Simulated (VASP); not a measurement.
# Si14SnC16 (a cell with a defect) in VASP: notebook, part 2 of 2

VASP 6.6.1.

### 3 Single point, PBE

Contents of INCAR:

```
ALGO     = Normal         # electronic algorithm
EDIFF    = 1E-6           # SCF threshold, eV
ENCUT    = 520            # plane-wave cutoff, eV
GGA      = PE             # functional
GGA_COMPAT= F            
ISIF     = 2              # what is computed and relaxed
ISMEAR   = -1             # smearing method
LASPH    = T              # aspherical terms in the spheres
LCHARG   = F              # write CHGCAR
LREAL    = Auto         
LWAVE    = F              # write WAVECAR
NBANDS   = 88             # bands
NELECT   = 136.0        
NELM     = 120            # most SCF steps
PREC     = Accurate       # precision mode
SIGMA    = 0.01           # smearing width, eV
```

Contents of KPOINTS:

```
k-points
0
Gamma
  1 1 1
```

Contents of POSCAR:

```
Si14SnC16
1.0
    6.1879230300      0.0000000600      0.0000000000
   -3.0939615600      5.3588985100      0.0000000000
    0.0000000000      0.0000000000     10.1287833600
Si Sn C
14 1 16
Direct
    0.3450909259      0.1695311405      0.9419146664
   -0.0057681153     -0.0116748254      0.2141334489
    0.3295976286      0.6590749021      0.9433888157
    0.1584596853      0.8128043798      0.4282965223
   -0.0164491517      0.5231200237      0.6982573824
   -0.0006341211      0.4945067174      0.1807384395
    0.8245660595      0.1695282514      0.9419092587
    0.6648892665      0.3296449281      0.4425046314
    0.4796770559     -0.0407603163      0.6798512135
    0.4924034963     -0.0153297973      0.1881497574
    0.8438559798      0.6875923524      0.9304820573
    0.6544765026      0.8128064351      0.4282972428
    0.5396741633      0.5231123984      0.6982621329
    0.4952721335      0.4945093800      0.1807386522
    0.1659100466      0.3316839789      0.4444055405
    0.4735622278      0.2087556316      0.7684550160
    0.1686966376      0.3372646773      0.2286616961
   -0.0202988187     -0.0407292849      0.4177251950
    0.0067933206      0.0134633132     -0.0063546738
    0.3163972010      0.6326834099      0.7526590927
    0.1693902805      0.8124728928      0.2429620671
   -0.0174124529      0.5089779412      0.5149891382
   -0.0053861292      0.5030264751     -0.0025392451
    0.7353071220      0.2087581076      0.7684554372
    0.6629519858      0.3257683678      0.2514758948
    0.4902769557     -0.0195714040      0.4940745666
    0.4959347562     -0.0082485643      0.0075901334
    0.8589753418      0.7178376177      0.7505308385
    0.6432187197      0.8124672931      0.2429641782
    0.5265212533      0.5089906845      0.5149925834
    0.5085358454      0.5030281899     -0.0025413014
```

Potentials or basis: VASP PAW PBE potentials, release 64 (Si, Sn_d, C).

Launch:

```sh
$ cat potpaw_PBE.64/Si/POTCAR potpaw_PBE.64/Sn_d/POTCAR potpaw_PBE.64/C/POTCAR > POTCAR
$ mpirun -np 1 vasp_gam > vasp.out
```

OUTCAR:

```text
EDIFF = 1E-6
   ENCUT = 520
   GGA = PE
   ISIF = 2
   ISMEAR = -1
   LASPH = T
   LREAL = Auto
   NELECT = 136.0
   NELM = 120
   PREC = Accurate

 ion  position               nearest neighbor table
   1  0.345  0.170  0.942-  31 1.87  27 1.88  19 1.89  16 1.89   7 2.97  14 2.98  11 3.05  10 3.07
                             3 3.08   3 3.11  13 3.11
   2  0.994  0.988  0.214-  17 1.88  21 1.90  29 1.90  18 2.07  19 2.24   4 2.83  12 2.83  15 2.97
                             6 3.09  14 3.09  10 3.11  10 3.11  14 3.13   6 3.13
   3  0.330  0.659  0.943-  23 1.88  31 1.88  27 1.90  20 1.94   6 2.99  14 2.99  10 3.03   7 3.08
                             1 3.08  11 3.10  11 3.10  13 3.11   5 3.11   1 3.11   7 3.11   9 3.12
   4  0.158  0.813  0.428-  18 1.75  22 1.86  21 1.88  26 1.90   2 2.83  15 3.00  10 3.02   8 3.03
                             6 3.03  12 3.07   9 3.08  12 3.12  15 3.19
   5  0.984  0.523  0.698-  28 1.80  22 1.86  20 1.90  24 1.91  13 2.75  11 2.86   9 2.91   3 3.11
                             8 3.11   7 3.11  15 3.26
   6  0.999  0.495  0.181-  17 1.82  21 1.82  23 1.86  25 1.94   7 2.98   3 2.99   4 3.03  10 3.04
                            14 3.07   2 3.09  14 3.12   2 3.13  10 3.15  15 3.20
[... 263 lines left out ...]
      2     -13.5126      2.00000
      3     -13.5050      2.00000
      4     -13.4024      2.00000
      5     -13.3528      2.00000
      6      -7.8440      2.00000
[... 72 lines left out ...]
     79      12.5966      0.00000
     80      12.6037      0.00000
 [bands above 80 left out]

------------------------ aborting loop because EDIFF is reached ----------------------------------------

  FORCE on cell =-STRESS in cart. coord.  units (eV):
  Direction    XX          YY          ZZ          XY          YZ          ZX
  --------------------------------------------------------------------------------------
  -------------------------------------------------------------------------------------
  Total       54.9183679     56.8331326     33.7292032     -0.0023954      8.5684322      0.0024028
  in kB      261.9693510    271.1030833    160.8936647     -0.0114265     40.8727846      0.0114615
  external PRESSURE =     231.3220330 kB  Pullay stress =       0.0000000 kB

 VOLUME and BASIS-vectors are now :
 -----------------------------------------------------------------------------
  energy-cutoff  :      520.00
  volume of cell :      335.88
      direct lattice vectors                 reciprocal lattice vectors
     6.187923030  0.000000060  0.000000000     0.161605112  0.093302757  0.000000000
    -3.093961560  5.358898510  0.000000000    -0.000000002  0.186605511  0.000000000
     0.000000000  0.000000000 10.128783360     0.000000000  0.000000000  0.098728541

 POSITION                                       TOTAL-FORCE (eV/Angst)
 -----------------------------------------------------------------------------------
      1.61087      0.90850      9.54045         0.007102      0.004438      0.004386
      3.09439      5.29633      2.16891        -0.000516      0.006067      0.002000
      0.00037      3.53192      9.55538        -0.000349      0.007285      0.016608
     -1.53425      4.35574      4.33812        -0.013138     -0.000698      0.001030
      4.46762      2.80335      7.07250         0.004163     -0.000134     -0.006570
      4.65401      2.65001      1.83066         0.013490      0.011133      0.009389
[... 23 lines left out ...]
      1.68328      2.72763      5.21625        -0.018377     -0.002200     -0.000994
      1.59043      2.69568     10.10304         0.005115     -0.003802      0.000311
 -----------------------------------------------------------------------------------
    total drift:                               -0.000792      0.010902     -0.045693

  FREE ENERGIE OF THE ION-ELECTRON SYSTEM (eV)
  ---------------------------------------------------
  free  energy   TOTEN  =      -190.2563052746 eV

  energy  without entropy=     -190.2563052746  energy(sigma->0) =     -190.25630527
```

OSZICAR:

```text
N       E                     dE             d eps       ncg     rms          rms(c)
DAV:   1     0.140050173141E+04    0.14005E+04   -0.66886E+04   192   0.167E+03
DAV:   2     0.524508489517E+02   -0.13481E+04   -0.12709E+04   216   0.434E+02
DAV:   3    -0.208431464707E+03   -0.26088E+03   -0.24689E+03   224   0.154E+02
DAV:   4    -0.228767777454E+03   -0.20336E+02   -0.20148E+02   216   0.453E+01
DAV:   5    -0.229557378495E+03   -0.78960E+00   -0.78683E+00   240   0.100E+01    0.377E+01
DAV:   6    -0.191259229419E+03    0.38298E+02   -0.11997E+02   224   0.339E+01    0.164E+01
DAV:   7    -0.190441814582E+03    0.81741E+00   -0.16002E+01   240   0.112E+01    0.764E+00
DAV:   8    -0.190275752511E+03    0.16606E+00   -0.16053E+00   208   0.421E+00    0.276E+00
DAV:   9    -0.190249383011E+03    0.26369E-01   -0.28680E-01   200   0.185E+00    0.539E-01
DAV:  10    -0.190254151658E+03   -0.47686E-02   -0.48454E-02   248   0.685E-01    0.370E-01
DAV:  11    -0.190255458643E+03   -0.13070E-02   -0.39917E-03   216   0.220E-01    0.186E-01
DAV:  12    -0.190256198765E+03   -0.74012E-03   -0.10346E-03   200   0.114E-01    0.589E-02
DAV:  13    -0.190256297635E+03   -0.98870E-04   -0.20134E-04   224   0.497E-02    0.209E-02
DAV:  14    -0.190256301346E+03   -0.37106E-05   -0.22416E-05   224   0.179E-02    0.892E-03
DAV:  15    -0.190256304895E+03   -0.35490E-05   -0.85410E-06   192   0.934E-03    0.425E-03
DAV:  16    -0.190256305275E+03   -0.37990E-06   -0.78898E-07   136   0.351E-03
   1 F= -.19025631E+03 E0= -.19025631E+03  d E =-.221788E-10
```

Wall time 82 s (1 thread of Intel Xeon 8481C, shared host); peak memory 0.42 GiB.

Results:

* Free energy: -190.2563 eV
* Largest force: 0.030 eV/Å

Forces on the atoms (eV/Å):
```
Si   0.007  0.004  0.004
Si  -0.001  0.006  0.002
Si   0.000  0.007  0.017
Si  -0.013 -0.001  0.001
Si   0.004  0.000 -0.007
Si   0.013  0.011  0.009
Si  -0.008  0.005  0.006
Si   0.000  0.003  0.013
Si   0.000 -0.002  0.000
Si   0.000 -0.015  0.001
Si   0.000 -0.005  0.014
Si   0.014  0.000  0.001
Si  -0.003  0.001 -0.007
Si  -0.014  0.011  0.009
Sn   0.001 -0.022  0.012
C   -0.024 -0.002  0.002
C    0.000  0.003 -0.030
C   -0.001  0.014  0.010
C   -0.001 -0.001 -0.005
C    0.001 -0.010 -0.015
C    0.001 -0.001 -0.011
C    0.018 -0.002  0.000
C   -0.006 -0.003  0.001
C    0.024 -0.002  0.001
C    0.000  0.009 -0.020
C    0.000 -0.011  0.005
C    0.001  0.006 -0.004
C    0.000  0.002  0.002
C   -0.002  0.000 -0.011
C   -0.018 -0.002 -0.001
C    0.005 -0.004  0.000
```

Levels at points of the mesh, in eV from the Fermi level:
```
           k point  band 64  band 65  band 66  band 67  band 68  band 69  band 70  band 71  band 72  band 73
(0.00, 0.00, 0.00)    -1.51    -1.39    -1.15    -0.94    -0.24     0.98     1.11     1.28     1.29     1.68
```

Caveat: the k points lie up to 1.17 Å⁻¹ apart, too coarse for converged energies, forces and pressures; the cell carries a net charge on a neutralising background, which shifts energy and pressure; the cell is charged against a uniform background, so pressure and absolute levels hang on convention; spin-orbit coupling is left out, which moves the levels of the heavy elements.

### 4 Single point, PBE

Contents of INCAR:

```
SYSTEM = Si14SnC16
ALGO = Normal
EDIFF = 1E-6
ENCUT = 520
GGA = PE
GGA_COMPAT = .False.
ISIF = 2
ISMEAR = -1
LASPH = .True.
LCHARG = .False.
LREAL = Auto
LWAVE = .False.
NBANDS = 88
NELECT = 136.0
NELM = 120
PREC = Accurate
SIGMA = 0.01
```

Contents of KPOINTS:

```
k-points
0
Gamma
  1 1 1
  0 0 0
```

Contents of POSCAR:

```
Si14SnC16
1.0
    6.1879230300      0.0000000600      0.0000000000
   -3.0939615600      5.3588985100      0.0000000000
    0.0000000000      0.0000000000     10.1287833600
Si Sn C
14 1 16
Direct
    0.3432179589      0.1655567796      0.9434412466
   -0.0076409724     -0.0156491114      0.2156600573
    0.3277247094      0.6551006655      0.9449153625
    0.1565867880      0.8088300203      0.4298230938
   -0.0183220165      0.5191456781      0.6997839472
   -0.0025071112      0.4905323352      0.1822650297
    0.8226931089      0.1655539751      0.9434358166
    0.6630164034      0.3256706498      0.4440312168
    0.4778040937     -0.0447345715      0.6813777879
    0.4905306125     -0.0193041591      0.1896762851
    0.8419830141      0.6836180873      0.9320086791
    0.6526035158      0.8088320674      0.4298237849
    0.5378011435      0.5191380211      0.6997886862
    0.4933992904      0.4905351287      0.1822652272
    0.1640371399      0.3277096939      0.4459321361
    0.4716893411      0.2047812568      0.7699816180
    0.1668237352      0.3332903183      0.2301882583
   -0.0221717669     -0.0447035894      0.4192517353
    0.0049203648      0.0094890768     -0.0048281218
    0.3145242140      0.6287090481      0.7541856439
    0.1675173741      0.8084986088      0.2444885937
   -0.0192853556      0.5050035928      0.5165157368
   -0.0072590963      0.4990521831     -0.0010126586
    0.7334342054      0.2047838663      0.7699820129
    0.6610791016      0.3217941070      0.2530024494
    0.4884040230     -0.0235457024      0.4956011815
    0.4940618924     -0.0122228532      0.0091166922
    0.8571023861      0.7138632951      0.7520574514
    0.6413457732      0.8084930053      0.2444907658
    0.5246483362      0.5050164625      0.5165191923
    0.5066629682      0.4990538568     -0.0010147319
```

Launch:

```sh
$ cat potpaw_PBE.64/Si/POTCAR potpaw_PBE.64/Sn_d/POTCAR potpaw_PBE.64/C/POTCAR > POTCAR
$ mpirun -np 1 vasp_gam > vasp.out
```

Run time: 61 s. Hardware: 1 thread of Intel Xeon 8481C, shared host; peak memory 0.42 GiB.

It converged, with:

```
Free energy   : -190.2561 eV
Largest force : 0.030 eV/Å
```

Forces in eV/Å, atoms in the order of the input:
```
Si   0.008  0.005  0.007
Si   0.000  0.004  0.001
Si   0.001  0.006  0.015
Si  -0.012  0.001  0.000
Si   0.005  0.002 -0.007
Si   0.016  0.008  0.009
Si  -0.008  0.006  0.008
Si  -0.001  0.007  0.009
Si   0.001  0.001 -0.001
Si   0.001 -0.013  0.002
Si   0.001 -0.001  0.013
Si   0.014  0.001  0.001
Si  -0.003  0.003 -0.007
Si  -0.015  0.007  0.009
Sn  -0.001 -0.007  0.004
C   -0.022 -0.001  0.001
C   -0.002  0.007 -0.029
C   -0.002  0.013  0.025
C   -0.002 -0.007 -0.008
C   -0.001 -0.006 -0.025
C    0.003 -0.003 -0.003
C    0.023 -0.005 -0.002
C   -0.002 -0.004 -0.001
C    0.022 -0.002 -0.002
C    0.000  0.001 -0.014
C    0.000 -0.013  0.004
C    0.001  0.004 -0.003
C   -0.003 -0.001 -0.002
C   -0.007 -0.002 -0.005
C   -0.021 -0.005  0.000
C    0.005 -0.004  0.000
```

Levels at points of the mesh, in eV from the Fermi level:
```
           k point  band 65  band 66  band 67  band 68  band 69  band 70  band 71  band 72
(0.00, 0.00, 0.00)    -1.40    -1.15    -0.94    -0.24     0.97     1.10     1.27     1.29
```

Caveat: the k points lie up to 1.17 Å⁻¹ apart, too coarse for converged energies, forces and pressures; the cell carries a net charge on a neutralising background, which shifts energy and pressure; the cell is charged against a uniform background, so pressure and absolute levels hang on convention; spin-orbit coupling is left out, which moves the levels of the heavy elements.
